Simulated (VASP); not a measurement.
# SiO2 (P6_322) in VASP: a series of runs

Runs on SiO2. Level: r2SCAN. Tasks: single point.

All numbers are computed with VASP 6.6.1; they aren't measurements. Logs are shortened: lines on timing, memory, paths and dates and some standing lists are left out, and cuts for length are marked.

## 1. The cell of the first run

The structure is hexagonal, space group P6_322 (No. 182). Conventional cell: a = 5.069 Å, b = 5.069 Å, c = 8.558 Å, α = 90.00°, β = 90.00°, γ = 120.00°. Si (site symmetry 3) has 4 O at 1.60 to 1.61 Å within 2.1 Å. O (site symmetry 2) has 2 Si at 1.61 Å within 2.1 Å. O (site symmetry 32) has 2 Si at 1.60 Å within 2.1 Å.

## 2. Single point, r2SCAN

The input, POSCAR:

```
SiO2
1.0
    5.0690738885      0.0000000000      0.0000000000
   -2.5345369442      4.3899467611      0.0000000000
    0.0000000000      0.0000000000      8.5584885400
Si O
4 8
Direct
    0.6666666667      0.3333333333      0.9372408170
    0.6666666667      0.3333333333      0.5627591830
    0.3333333333      0.6666666667      0.0627591830
    0.3333333333      0.6666666667      0.4372408170
    0.0000000000      0.4198523797      0.0000000000
    0.4198523797      0.4198523797      0.5000000000
    0.5801476203      0.0000000000      0.5000000000
    0.5801476203      0.5801476203      0.0000000000
    0.0000000000      0.5801476203      0.5000000000
    0.6666666667      0.3333333333      0.7500000000
    0.3333333333      0.6666666667      0.2500000000
    0.4198523797      0.0000000000      0.0000000000
```

The input, INCAR.step1:

```
PREC = Accurate
ENCUT = 520
ISMEAR = 0
SIGMA = 0.02
LREAL = F
LASPH = T
NELM = 100
NBANDS = 44
GGA = PE
ALGO = Normal
EDIFF = 1E-4
LWAVE = T
LCHARG = F
```

The input, INCAR.step2:

```
PREC = Accurate
ENCUT = 520
EDIFF = 1E-7
ISMEAR = 0
SIGMA = 0.02
LREAL = F
LASPH = T
NELM = 100
ALGO = Normal
ISIF = 2
LWAVE = F
LCHARG = F
METAGGA = R2SCAN
LMIXTAU = T
NBANDS = 44
ISTART = 1
```

The input, KPOINTS:

```
Automatic mesh
0
Gamma
  6 6 4
```

Potentials or basis: VASP PAW PBE potentials, release 64 (Si, O).

Run with:

```
$ cat potpaw_PBE.64/Si/POTCAR potpaw_PBE.64/O/POTCAR > POTCAR
$ cp INCAR.step1 INCAR
$ mpirun -np 1 vasp_std > vasp.out
$ cp INCAR.step2 INCAR
$ mpirun -np 1 vasp_std > vasp.out
```

OUTCAR:

```text
PREC = Accurate
   ENCUT = 520
   EDIFF = 1E-7
   ISMEAR = 0
   LREAL = F
   LASPH = T
   NELM = 100
   ISIF = 2
   METAGGA = R2SCAN
   ISTART = 1

 ion  position               nearest neighbor table
   1  0.667  0.333  0.937-  10 1.60   5 1.61  12 1.61   8 1.61   3 3.12   3 3.12   3 3.12
   2  0.667  0.333  0.563-  10 1.60   7 1.61   9 1.61   6 1.61   4 3.12   4 3.12   4 3.12
   3  0.333  0.667  0.063-  11 1.60  12 1.61   5 1.61   8 1.61   1 3.12   1 3.12   1 3.12
   4  0.333  0.667  0.437-  11 1.60   9 1.61   7 1.61   6 1.61   2 3.12   2 3.12   2 3.12
   5  0.000  0.420  0.000-   1 1.61   3 1.61
   6  0.420  0.420  0.500-   4 1.61   2 1.61
   7  0.580  0.000  0.500-   2 1.61   4 1.61
   8  0.580  0.580  0.000-   1 1.61   3 1.61
   9  0.000  0.580  0.500-   4 1.61   2 1.61
  10  0.667  0.333  0.750-   1 1.60   2 1.60
  11  0.333  0.667  0.250-   3 1.60   4 1.60
  12  0.420  0.000  0.000-   3 1.61   1 1.61

  LATTYP: Found a hexagonal cell.
 ALAT       =     5.0690738885
 C/A-ratio  =     1.6883732075

  Lattice vectors:

 A1 = (   5.0690738885,   0.0000000000,   0.0000000000)
 A2 = (  -2.5345369442,   4.3899467611,   0.0000000000)
 A3 = (   0.0000000000,   0.0000000000,   8.5584885400)

Analysis of symmetry for initial positions (statically):
=====================================================================
 Subroutine PRICEL returns:
 Original cell was already a primitive cell.

 Routine SETGRP: Setting up the symmetry group for a
 hexagonal supercell.

 Subroutine GETGRP returns: Found 12 space group operations
 (whereof  6 operations were pure point group operations)
 out of a pool of 24 trial point group operations.

The static configuration has the point symmetry D_3 .
 The point group associated with its full space group is D_6 .

Analysis of symmetry for dynamics (positions and initial velocities):
=====================================================================
 Subroutine PRICEL returns:
 Original cell was already a primitive cell.

 Routine SETGRP: Setting up the symmetry group for a
 hexagonal supercell.

 Subroutine GETGRP returns: Found 12 space group operations
 (whereof  6 operations were pure point group operations)
 out of a pool of 24 trial point group operations.

The dynamic configuration has the point symmetry D_3 .
 The point group associated with its full space group is D_6 .

 Subroutine INISYM returns: Found 12 space group operations
 (whereof  6 operations are pure point group operations),
 and found     1 'primitive' translations

----------------------------------------------------------------------------------------

                                     Primitive cell

  volume of cell :     190.4517

  direct lattice vectors                    reciprocal lattice vectors
     5.069073889  0.000000000  0.000000000     0.197274694  0.113896598  0.000000000
    -2.534536944  4.389946761  0.000000000     0.000000000  0.227793195  0.000000000
     0.000000000  0.000000000  8.558488540     0.000000000  0.000000000  0.116843061

  length of vectors
     5.069073889  5.069073888  8.558488540     0.227793195  0.227793195  0.116843061

  position of ions in fractional coordinates (direct lattice)
     0.666666667  0.333333333  0.937240817
     0.666666667  0.333333333  0.562759183
     0.333333333  0.666666667  0.062759183
     0.333333333  0.666666667  0.437240817
     0.000000000  0.419852380  0.000000000
     0.419852380  0.419852380  0.500000000
     0.580147620  0.000000000  0.500000000
     0.580147620  0.580147620  0.000000000
     0.000000000  0.580147620  0.500000000
     0.666666667  0.333333333  0.750000000
     0.333333333  0.666666667  0.250000000
     0.419852380  0.000000000  0.000000000

  ion indices of the primitive-cell ions
   primitive index   ion index
                 1           1
                 2           2
                 3           3
                 4           4
                 5           5
                 6           6
                 7           7
                 8           8
                 9           9
                10          10
                11          11
                12          12

----------------------------------------------------------------------------------------

 KPOINTS: Automatic mesh

Automatic generation of k-mesh.
 Grid dimensions read from file:
 generate k-points for:    6    6    4

 Generating k-lattice:

  Cartesian coordinates                     Fractional coordinates (reciprocal lattice)
     0.032879116  0.018982766  0.000000000     0.166666667 -0.000000000  0.000000000
     0.000000000  0.037965533  0.000000000     0.000000000  0.166666667  0.000000000
     0.000000000  0.000000000  0.029210765     0.000000000  0.000000000  0.250000000

  Length of vectors
     0.037965533  0.037965533  0.029210765

  Shift w.r.t. Gamma in fractional coordinates (k-lattice)
     0.000000000  0.000000000  0.000000000

 Subroutine IBZKPT returns following result:
 ===========================================

 Found     21 irreducible k-points:

 Following reciprocal coordinates:
            Coordinates               Weight
  0.000000  0.000000  0.000000      1.000000
  0.166667 -0.000000  0.000000      6.000000
  0.333333 -0.000000  0.000000      6.000000
  0.500000 -0.000000  0.000000      3.000000
  0.166667  0.166667  0.000000      6.000000
  0.333333  0.166667  0.000000     12.000000
[... 13 lines left out ...]
  0.333333  0.166667  0.500000     12.000000
  0.333333  0.333333  0.500000      2.000000
   k-points           NKPTS =     21   k-points in BZ     NKDIM =     21   number of bands    NBANDS=     44
   number of dos      NEDOS =    301   number of ions     NIONS =     12
   total plane-waves  NPLWV = 102400
   dimension x,y,z NGX =    40 NGY =   40 NGZ =   64
   dimension x,y,z NGXF=    80 NGYF=   80 NGZF=  128
   ions per type =               4   8
   NGX,Y,Z   is equivalent  to a cutoff of  13.12, 13.12, 12.43 a.u.
   NGXF,Y,Z  is equivalent  to a cutoff of  26.24, 26.24, 24.86 a.u.
 SYSTEM =  unknown system
   PREC   = accura    normal or accurate (medium, high low for compatibility)
   ISTART =      1    job   : 0-new  1-cont  2-samecut
   ICHARG =      0    charge: 1-file 2-atom 10-const
   ISPIN  =      1    spin polarized calculation?
   LNONCOLLINEAR =      F non collinear calculations
   LSORBIT =      F    spin-orbit coupling
   LASPH  =      T    aspherical Exc in radial PAW
   ENCUT  =  520.0 eV  38.22 Ry    6.18 a.u.   9.43  9.43 15.91*2*pi/ulx,y,z
   NELM   =    100;   NELMIN=  2; NELMDL=  0     # of ELM steps
   EDIFF  = 0.1E-06   stopping-criterion for ELM
   LREAL  =      F    real-space projection
   EDIFFG = 0.1E-05   stopping-criterion for IOM
   NSW    =      0    number of steps for IOM
   IBRION =     -1    ionic relax: 0-MD 1-quasi-New 2-CG
   NFREE  =      0    steps in history (QN), initial steepest desc. (CG)
   ISIF   =      2    stress and relaxation
   ISYM   =      2    0-nonsym 1-usesym 2-fastsym
   POTIM  = 0.5000    time-step for ionic-motion
   TEBEG  =    0.0;   TEEND  =   0.0 temperature during run
   PSTRESS=    0.0 pullay stress
   NELECT =      64.0000    total number of electrons
   NUPDOWN=      -1.0000    fix difference up-down
   EMIN   =  10.00;   EMAX   =-10.00  energy-range for DOS
   EFERMI =   0.00;   METHOD = LEGACY
   ISMEAR =     0;   SIGMA  =   0.02  broadening in eV -4-tet -1-fermi 0-gaus
   EFERMI_NEDOS =   21; number of points for ismear=-14 and -15
   IALGO  =     38    algorithm
   IMIX   =      4    mixing-type and parameters
     AMIX     =   0.40;   BMIX     =  1.00
     AMIX_MAG =   1.60;   BMIX_MAG =  1.00
  volume/ion in A,a.u.               =      15.87       107.10
  Fermi-wavevector in a.u.,A,eV,Ry     =   1.138168  2.150826 17.625357  1.295427
  Thomas-Fermi vector in A             =   2.274873
   LORBIT       =      0    0 simple, 1 ext, 2 COOP (PROOUT), +10 PAW based schemes
   METAGGA = R2SCAN    functional components
   LHFCALC =     F    Hartree Fock is set to
   AEXX    =    0.0000 exact exchange contribution
   IVDW    =     0    specifies the selected vdW correction
   LEPSILON=     F    determine dielectric tensor
   LRPA    =     F    only Hartree local field effects (RPA)
 non-spin polarized calculation
 Gauss-broadening in eV      SIGMA  =   0.02
  energy-cutoff  :      520.00
  volume of cell :      190.45
 maximum number of plane-waves:      5179
 NGX is ok and might be reduce to    40

 number of electron      63.9999962 magnetization

 Free energy of the ion-electron system (eV)
  ---------------------------------------------------
  ext. energy  EPLUGINS =         0.00000000
  ---------------------------------------------------
  free energy    TOTEN  =      -119.11617143 eV

  energy without entropy =     -119.11617143  energy(sigma->0) =     -119.11617143

 E-fermi :  -0.8428     XC(G=0):  -8.2165

 val. band max:       -0.9512919741   @ k =   0.0000   0.0000   0.2500
 cond. band min:       5.2128530708   @ k =   0.0000   0.0000   0.0000
 fundamental gap:      6.1641450449
 Fermi energy:        -0.8427683914

 k-point     1 :       0.0000    0.0000    0.0000
  band No.  band energies     occupation
      1     -21.3953      2.00000
      2     -20.9900      2.00000
      3     -20.0038      2.00000
      4     -19.3756      2.00000
      5     -19.3672      2.00000
      6     -19.3672      2.00000
[... 36 lines left out ...]
     43      11.8477      0.00000
     44      11.8478      0.00000

 k-point     2 :       0.1667   -0.0000    0.0000
  band No.  band energies     occupation
      1     -21.3223      2.00000
      2     -20.9100      2.00000
      3     -20.0929      2.00000
      4     -19.4786      2.00000
      5     -19.3801      2.00000
      6     -19.3768      2.00000
[... 885 lines left out ...]
 k-point    21 :       0.3333    0.3333    0.5000
  band No.  band energies     occupation
      1     -20.7381      2.00000
      2     -20.7381      2.00000
      3     -20.2656      2.00000
      4     -20.2656      2.00000
      5     -19.3986      2.00000
      6     -19.3986      2.00000
[... 36 lines left out ...]
     43      10.9356      0.00000
     44      10.9356      0.00000

------------------------ aborting loop because EDIFF is reached ----------------------------------------

  FORCE on cell =-STRESS in cart. coord.  units (eV):
  Direction    XX          YY          ZZ          XY          YZ          ZX
  --------------------------------------------------------------------------------------
  -------------------------------------------------------------------------------------
  Total       -0.2740323     -0.2740323     -0.0151722     -0.0000000      0.0000000      0.0000000
  in kB       -2.3053000     -2.3053000     -0.1276360     -0.0000000      0.0000000      0.0000000
  external PRESSURE =      -1.5794120 kB  Pullay stress =       0.0000000 kB

 VOLUME and BASIS-vectors are now :
 -----------------------------------------------------------------------------
  energy-cutoff  :      520.00
  volume of cell :      190.45
      direct lattice vectors                 reciprocal lattice vectors
     5.069073889  0.000000000  0.000000000     0.197274694  0.113896598  0.000000000
    -2.534536944  4.389946761  0.000000000     0.000000000  0.227793195  0.000000000
     0.000000000  0.000000000  8.558488540     0.000000000  0.000000000  0.116843061

 POSITION                                       TOTAL-FORCE (eV/Angst)
 -----------------------------------------------------------------------------------
      2.53454      1.46332      8.02136        -0.000000      0.000000     -0.012228
      2.53454      1.46332      4.81637        -0.000000      0.000000      0.012228
     -0.00000      2.92663      0.53712        -0.000000     -0.000000      0.012228
     -0.00000      2.92663      3.74212        -0.000000     -0.000000     -0.012228
     -1.06413      1.84313      0.00000         0.000171     -0.000296     -0.000000
      1.06413      1.84313      4.27924        -0.000171     -0.000296     -0.000000
      2.94081      0.00000      4.27924         0.000342      0.000000     -0.000000
      1.47041      2.54682      0.00000         0.000171      0.000296     -0.000000
     -1.47041      2.54682      4.27924        -0.000171      0.000296     -0.000000
      2.53454      1.46332      6.41887        -0.000000     -0.000000     -0.000000
     -0.00000      2.92663      2.13962        -0.000000     -0.000000     -0.000000
      2.12826      0.00000      0.00000        -0.000342      0.000000     -0.000000
 -----------------------------------------------------------------------------------
    total drift:                               -0.000001      0.000000      0.000000

  FREE ENERGIE OF THE ION-ELECTRON SYSTEM (eV)
  ---------------------------------------------------
  free  energy   TOTEN  =      -119.1161714268 eV

  energy  without entropy=     -119.1161714268  energy(sigma->0) =     -119.11617143
```

It took 12 min on 1 thread of Intel Xeon Platinum 8259CL at 2.50GHz (Skylake/Cascade Lake), shared host; peak memory 0.41 GiB.

What came out:

* Free energy: -119.1162 eV
* Pressure: -0.2 GPa
* Largest force: 0.012 eV/Å
* Band gap on the k mesh: 6.16 eV (least direct gap 6.21 eV)

Forces on the atoms (eV/Å):
```
Si   0.000  0.000 -0.012
Si   0.000  0.000  0.012
Si   0.000  0.000  0.012
Si   0.000  0.000 -0.012
O    0.000  0.000  0.000
O    0.000  0.000  0.000
O    0.000  0.000  0.000
O    0.000  0.000  0.000
O    0.000  0.000  0.000
O    0.000  0.000  0.000
O    0.000  0.000  0.000
O    0.000  0.000  0.000
```

Caveat: the PAW data sets were made with another functional, which shifts forces and pressure a little.

(Part 1 of 3 ends here.)
